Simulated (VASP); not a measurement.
# Zr2ScF3 (P-6m2) in VASP: single point with PBE

Aim: the single point of Zr2ScF3 with PBE.

All numbers are computed with VASP 6.6.1; they aren't measurements. Logs are shortened: lines on timing, memory, paths and dates and some standing lists are left out, and cuts for length are marked.

### Step 1. The cell of the first run

Symmetry: P-6m2, No. 187, hexagonal system. Conventional cell: a = 3.645 Å, b = 3.645 Å, c = 8.718 Å, α = 90.00°, β = 90.00°, γ = 120.00°. Zr (site symmetry 3m) has 6 F at 2.53 Å and 1 Zr at 2.82 Å within 3.3 Å. Within 2.8 Å of Sc (site symmetry -6m2) lie 3 F at 2.10 Å. F (site symmetry -6m2) has 3 F at 2.10 Å and 6 Zr at 2.53 Å within 2.8 Å. F (site symmetry -6m2) has 3 Sc at 2.10 Å within 2.8 Å. F (site symmetry -6m2) has 3 F at 2.10 Å and 6 Zr at 2.53 Å within 2.8 Å.

The cell was generated, and may not be a known phase.

### Step 2. Single point, PBE

Contents of INCAR:

```
SYSTEM = Zr2ScF3
PREC = Accurate
ENCUT = 600
EDIFF = 1E-6
ISMEAR = 0
SIGMA = 0.2
LREAL = .False.
LASPH = .True.
NELM = 120
ALGO = Normal
ISIF = 2
LWAVE = .False.
LCHARG = .True.
GGA = PE
LELF = .True.
LVHAR = .True.
NBANDS = 37
GGA_COMPAT = .False.
```

Contents of KPOINTS:

```
regular mesh
0
Gamma
  5 5 2
  0 0 0
```

Contents of POSCAR:

```
Zr2ScF3
1.0
    3.6451551895      0.0000000000      0.0000000000
   -1.8225775948      3.1567969949      0.0000000000
    0.0000000000      0.0000000000      8.7179982484
Zr Sc F
2 1 3
Direct
    0.6666666667      0.3333333333      0.3381394836
    0.6666666667      0.3333333333      0.6618605164
    0.0000000000      0.0000000000      0.0000000000
    0.0000000000      0.0000000000      0.5000000000
    0.3333333333      0.6666666667      0.0000000000
    0.3333333333      0.6666666667      0.5000000000
```

Potentials or basis: VASP PAW PBE potentials, release 64 (Zr_sv, Sc_sv, F).

Command:

```sh
> cat potpaw_PBE.64/Zr_sv/POTCAR potpaw_PBE.64/Sc_sv/POTCAR potpaw_PBE.64/F/POTCAR > POTCAR
> mpirun -np 1 vasp_std > vasp.out
```

OUTCAR:

```text
SYSTEM = Zr2ScF3
   PREC = Accurate
   ENCUT = 600
   EDIFF = 1E-6
   ISMEAR = 0
   LREAL = .False.
   LASPH = .True.
   NELM = 120
   ISIF = 2
   GGA = PE

 ion  position               nearest neighbor table
   1  0.667  0.333  0.338-   6 2.53   4 2.53   6 2.53   4 2.53   4 2.53   6 2.53   2 2.82   3 3.62
                             3 3.62   3 3.62
   2  0.667  0.333  0.662-   6 2.53   4 2.53   6 2.53   4 2.53   4 2.53   6 2.53   1 2.82   3 3.62
                             3 3.62   3 3.62
   3  0.000  0.000  0.000-   5 2.10   5 2.10   5 2.10   1 3.62   2 3.62   2 3.62   1 3.62   2 3.62
                             1 3.62
   4  0.000  0.000  0.500-   1 2.53   2 2.53   1 2.53   2 2.53   1 2.53   2 2.53
   5  0.333  0.667  0.000-   3 2.10   3 2.10   3 2.10
   6  0.333  0.667  0.500-   1 2.53   2 2.53   1 2.53   2 2.53   1 2.53   2 2.53

  LATTYP: Found a hexagonal cell.
 ALAT       =     3.6451551895
 C/A-ratio  =     2.3916672392

  Lattice vectors:

 A1 = (   3.6451551895,   0.0000000000,   0.0000000000)
 A2 = (  -1.8225775948,   3.1567969949,   0.0000000000)
 A3 = (   0.0000000000,   0.0000000000,   8.7179982484)

Analysis of symmetry for initial positions (statically):
=====================================================================
 Subroutine PRICEL returns:
 Original cell was already a primitive cell.

 Routine SETGRP: Setting up the symmetry group for a
 hexagonal supercell.

 Subroutine GETGRP returns: Found 12 space group operations
 (whereof 12 operations were pure point group operations)
 out of a pool of 24 trial point group operations.

The static configuration has the point symmetry D_3h.

Analysis of symmetry for dynamics (positions and initial velocities):
=====================================================================
 Subroutine PRICEL returns:
 Original cell was already a primitive cell.

 Routine SETGRP: Setting up the symmetry group for a
 hexagonal supercell.

 Subroutine GETGRP returns: Found 12 space group operations
 (whereof 12 operations were pure point group operations)
 out of a pool of 24 trial point group operations.

The dynamic configuration has the point symmetry D_3h.

 Subroutine INISYM returns: Found 12 space group operations
 (whereof 12 operations are pure point group operations),
 and found     1 'primitive' translations

----------------------------------------------------------------------------------------

                                     Primitive cell

  volume of cell :     100.3181

  direct lattice vectors                    reciprocal lattice vectors
     3.645155190  0.000000000  0.000000000     0.274336742  0.158388392  0.000000000
    -1.822577595  3.156796995  0.000000000     0.000000000  0.316776784  0.000000000
     0.000000000  0.000000000  8.717998248     0.000000000  0.000000000  0.114705231

  length of vectors
     3.645155190  3.645155190  8.717998248     0.316776784  0.316776784  0.114705231

  position of ions in fractional coordinates (direct lattice)
     0.666666667  0.333333333  0.338139484
     0.666666667  0.333333333  0.661860516
     0.000000000  0.000000000  0.000000000
     0.000000000  0.000000000  0.500000000
     0.333333333  0.666666667  0.000000000
     0.333333333  0.666666667  0.500000000

  ion indices of the primitive-cell ions
   primitive index   ion index
                 1           1
                 2           2
                 3           3
                 4           4
                 5           5
                 6           6

----------------------------------------------------------------------------------------

 KPOINTS: regular mesh

Automatic generation of k-mesh.
 Grid dimensions read from file:
 generate k-points for:    5    5    2

 Generating k-lattice:

  Cartesian coordinates                     Fractional coordinates (reciprocal lattice)
     0.054867348  0.031677678  0.000000000     0.200000000  0.000000000  0.000000000
     0.000000000  0.063355357  0.000000000     0.000000000  0.200000000  0.000000000
     0.000000000  0.000000000  0.057352615     0.000000000  0.000000000  0.500000000

  Length of vectors
     0.063355357  0.063355357  0.057352615

  Shift w.r.t. Gamma in fractional coordinates (k-lattice)
     0.000000000  0.000000000  0.000000000

 Subroutine IBZKPT returns following result:
 ===========================================

 Found     10 irreducible k-points:

 Following reciprocal coordinates:
            Coordinates               Weight
  0.000000  0.000000  0.000000      1.000000
  0.200000  0.000000  0.000000      6.000000
  0.400000  0.000000  0.000000      6.000000
  0.200000  0.200000  0.000000      6.000000
  0.400000  0.200000  0.000000      6.000000
  0.000000  0.000000  0.500000      1.000000
  0.200000  0.000000  0.500000      6.000000
  0.400000  0.000000  0.500000      6.000000
  0.200000  0.200000  0.500000      6.000000
  0.400000  0.200000  0.500000      6.000000
   k-points           NKPTS =     10   k-points in BZ     NKDIM =     10   number of bands    NBANDS=     37
   number of dos      NEDOS =    301   number of ions     NIONS =      6
   total plane-waves  NPLWV =  63000
   dimension x,y,z NGX =    30 NGY =   30 NGZ =   70
   dimension x,y,z NGXF=    60 NGYF=   60 NGZF=  140
   ions per type =               2   1   3
   NGX,Y,Z   is equivalent  to a cutoff of  13.68, 13.68, 13.35 a.u.
   NGXF,Y,Z  is equivalent  to a cutoff of  27.36, 27.36, 26.70 a.u.
 SYSTEM =  Zr2ScF3
   PREC   = accura    normal or accurate (medium, high low for compatibility)
   ISTART =      0    job   : 0-new  1-cont  2-samecut
   ICHARG =      2    charge: 1-file 2-atom 10-const
   ISPIN  =      1    spin polarized calculation?
   LNONCOLLINEAR =      F non collinear calculations
   LSORBIT =      F    spin-orbit coupling
   LASPH  =      T    aspherical Exc in radial PAW
   ENCUT  =  600.0 eV  44.10 Ry    6.64 a.u.   7.28  7.28 17.41*2*pi/ulx,y,z
   NELM   =    120;   NELMIN=  2; NELMDL= -5     # of ELM steps
   EDIFF  = 0.1E-05   stopping-criterion for ELM
   LREAL  =      F    real-space projection
   EDIFFG = 0.1E-04   stopping-criterion for IOM
   NSW    =      0    number of steps for IOM
   IBRION =     -1    ionic relax: 0-MD 1-quasi-New 2-CG
   NFREE  =      0    steps in history (QN), initial steepest desc. (CG)
   ISIF   =      2    stress and relaxation
   ISYM   =      2    0-nonsym 1-usesym 2-fastsym
   POTIM  = 0.5000    time-step for ionic-motion
   TEBEG  =    0.0;   TEEND  =   0.0 temperature during run
   PSTRESS=    0.0 pullay stress
   NELECT =      56.0000    total number of electrons
   NUPDOWN=      -1.0000    fix difference up-down
   EMIN   =  10.00;   EMAX   =-10.00  energy-range for DOS
   EFERMI =   0.00;   METHOD = LEGACY
   ISMEAR =     0;   SIGMA  =   0.20  broadening in eV -4-tet -1-fermi 0-gaus
   EFERMI_NEDOS =   21; number of points for ismear=-14 and -15
   IALGO  =     38    algorithm
   IMIX   =      4    mixing-type and parameters
     AMIX     =   0.40;   BMIX     =  1.00
     AMIX_MAG =   1.60;   BMIX_MAG =  1.00
  volume/ion in A,a.u.               =      16.72       112.83
  Fermi-wavevector in a.u.,A,eV,Ry     =   1.347962  2.547279 24.721811  1.817002
  Thomas-Fermi vector in A             =   2.475670
   LORBIT       =      0    0 simple, 1 ext, 2 COOP (PROOUT), +10 PAW based schemes
   GGA     = PE    functional components
   LHFCALC =     F    Hartree Fock is set to
   AEXX    =    0.0000 exact exchange contribution
   IVDW    =     0    specifies the selected vdW correction
   LEPSILON=     F    determine dielectric tensor
   LRPA    =     F    only Hartree local field effects (RPA)
 non-spin polarized calculation
 Gauss-broadening in eV      SIGMA  =   0.20
  energy-cutoff  :      600.00
  volume of cell :      100.32
 maximum number of plane-waves:      3370
 NGX is ok and might be reduce to    30

 number of electron      55.9999975 magnetization

 Free energy of the ion-electron system (eV)
  ---------------------------------------------------
  ext. energy  EPLUGINS =         0.00000000
  ---------------------------------------------------
  free energy    TOTEN  =       -37.73517648 eV

  energy without entropy =      -37.65568776  energy(sigma->0) =      -37.69543212

 E-fermi :   6.5920     XC(G=0): -10.4492

 val. band max:        6.5243433620   @ k =   0.4000   0.2000   0.0000
 cond. band min:       6.6304632823   @ k =   0.4000   0.0000   0.5000
 fundamental gap:      0.1061199203
 Fermi energy:         6.5920390967

 k-point     1 :       0.0000    0.0000    0.0000
  band No.  band energies     occupation
      1     -44.1366      2.00000
      2     -43.5481      2.00000
      3     -43.4469      2.00000
      4     -22.7589      2.00000
      5     -22.7589      2.00000
      6     -22.6223      2.00000
[... 29 lines left out ...]
     36       8.2970      0.00000
     37       8.2971      0.00000

 k-point     2 :       0.2000    0.0000    0.0000
  band No.  band energies     occupation
      1     -44.1309      2.00000
      2     -43.5410      2.00000
      3     -43.4408      2.00000
      4     -22.9599      2.00000
      5     -22.7730      2.00000
      6     -22.6163      2.00000
[... 29 lines left out ...]
     36       8.5277      0.00000
     37       8.7634      0.00000

 k-point     3 :       0.4000    0.0000    0.0000
  band No.  band energies     occupation
      1     -44.1216      2.00000
      2     -43.5295      2.00000
      3     -43.4310      2.00000
      4     -23.2384      2.00000
      5     -22.7957      2.00000
      6     -22.6068      2.00000
[... 29 lines left out ...]
     36       9.0258      0.00000
     37       9.2660      0.00000
[... 201 lines left out ...]
 k-point     9 :       0.2000    0.2000    0.5000
  band No.  band energies     occupation
      1     -44.1234      2.00000
      2     -43.5318      2.00000
      3     -43.4328      2.00000
      4     -23.1738      2.00000
      5     -22.8085      2.00000
      6     -22.6091      2.00000
[... 29 lines left out ...]
     36       8.8458      0.00000
     37       8.9600      0.00000

 k-point    10 :       0.4000    0.2000    0.5000
  band No.  band energies     occupation
      1     -44.1187      2.00000
      2     -43.5260      2.00000
      3     -43.4279      2.00000
      4     -23.2879      2.00000
      5     -22.8364      2.00000
      6     -22.6042      2.00000
[... 29 lines left out ...]
     36       8.9221      0.00000
     37       9.1453      0.00000

------------------------ aborting loop because EDIFF is reached ----------------------------------------

  FORCE on cell =-STRESS in cart. coord.  units (eV):
  Direction    XX          YY          ZZ          XY          YZ          ZX
  --------------------------------------------------------------------------------------
  -------------------------------------------------------------------------------------
  Total        0.0667428      0.0667428      0.0071659     -0.0000000      0.0000000      0.0000000
  in kB        1.0659476      1.0659476      0.1144471     -0.0000000      0.0000000      0.0000000
  external PRESSURE =       0.7487808 kB  Pullay stress =       0.0000000 kB

 VOLUME and BASIS-vectors are now :
 -----------------------------------------------------------------------------
  energy-cutoff  :      600.00
  volume of cell :      100.32
      direct lattice vectors                 reciprocal lattice vectors
     3.645155190  0.000000000  0.000000000     0.274336742  0.158388392  0.000000000
    -1.822577595  3.156796995  0.000000000     0.000000000  0.316776784  0.000000000
     0.000000000  0.000000000  8.717998248     0.000000000  0.000000000  0.114705231

 POSITION                                       TOTAL-FORCE (eV/Angst)
 -----------------------------------------------------------------------------------
      1.82258      1.05227      2.94790        -0.000000      0.000000     -0.029189
      1.82258      1.05227      5.77010        -0.000000      0.000000      0.029189
      0.00000      0.00000      0.00000         0.000000     -0.000000      0.000000
      0.00000      0.00000      4.35900         0.000000     -0.000000      0.000000
     -0.00000      2.10453      0.00000         0.000000     -0.000000      0.000000
     -0.00000      2.10453      4.35900         0.000000     -0.000000      0.000000
 -----------------------------------------------------------------------------------
    total drift:                               -0.000000      0.000000     -0.000000

  FREE ENERGIE OF THE ION-ELECTRON SYSTEM (eV)
  ---------------------------------------------------
  free  energy   TOTEN  =       -37.7351764849 eV

  energy  without entropy=      -37.6556877551  energy(sigma->0) =      -37.69543212
```

Run time: 92 s. Hardware: 1 thread of Intel Xeon (Emerald Rapids), shared host; peak memory 0.25 GiB.

What came out:

```
Free energy            : -37.7352 eV
Pressure               : 0.1 GPa
Largest force          : 0.029 eV/Å
Band gap on the k mesh : zero (bands 28 and 29 overlap by 0.62 eV)
```

Forces on the atoms (eV/Å):
```
Zr   0.000  0.000 -0.029
Zr   0.000  0.000  0.029
Sc   0.000  0.000  0.000
F    0.000  0.000  0.000
F    0.000  0.000  0.000
F    0.000  0.000  0.000
```

Caveat: the k points lie up to 0.40 Å⁻¹ apart, too coarse for converged energies and pressures of a metal.

The gap in the log of VASP goes by the Fermi energy; the results here count the filled bands.